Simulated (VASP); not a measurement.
A run of VASP 6.6.1:

The input INCAR:

```
PREC = Accurate
ENCUT = 600
EDIFF = 1E-7
ISMEAR = 0
SIGMA = 0.1
LREAL = F
LASPH = T
NELM = 60
ALGO = Normal
ISIF = 3
LWAVE = F
LCHARG = F
GGA = PE
IBRION = 2
NSW = 70
EDIFFG = -0.008
PSTRESS = 900.0
```

Contents of KPOINTS:

```
Automatic mesh
0
Gamma
  15 15 6
```

POSCAR

```
CdS
1.0
    3.2063919106      0.0000000000      0.0000000000
   -1.6031959553      2.7768168490      0.0000000000
    0.0000000000      0.0000000000      6.9102975494
Cd S
2 2
Direct
    0.6666666667      0.3333333333      0.5331967369
    0.3333333333      0.6666666667      0.0331967369
    0.6666666667      0.3333333333      0.8438032631
    0.3333333333      0.6666666667      0.3438032631
```

Potentials or basis: VASP PAW PBE potentials, release 64 (Cd, S).

Launch:

```sh
$ cat potpaw_PBE.64/Cd/POTCAR potpaw_PBE.64/S/POTCAR > POTCAR
$ mpirun -np 1 vasp_std > vasp.out
```

Hardware: 1 thread of Intel(R) Xeon(R) 6975P-C (Granite Rapids), on a shared host.

**Question.** Estimate the wall time of this run.

**Answer.** Wall time 34 min on 1 thread of Intel(R) Xeon(R) 6975P-C (Granite Rapids), with other jobs on the host, peak memory 0.32 GiB. Counts: scf iterations 279, k points 108, ion steps 32.
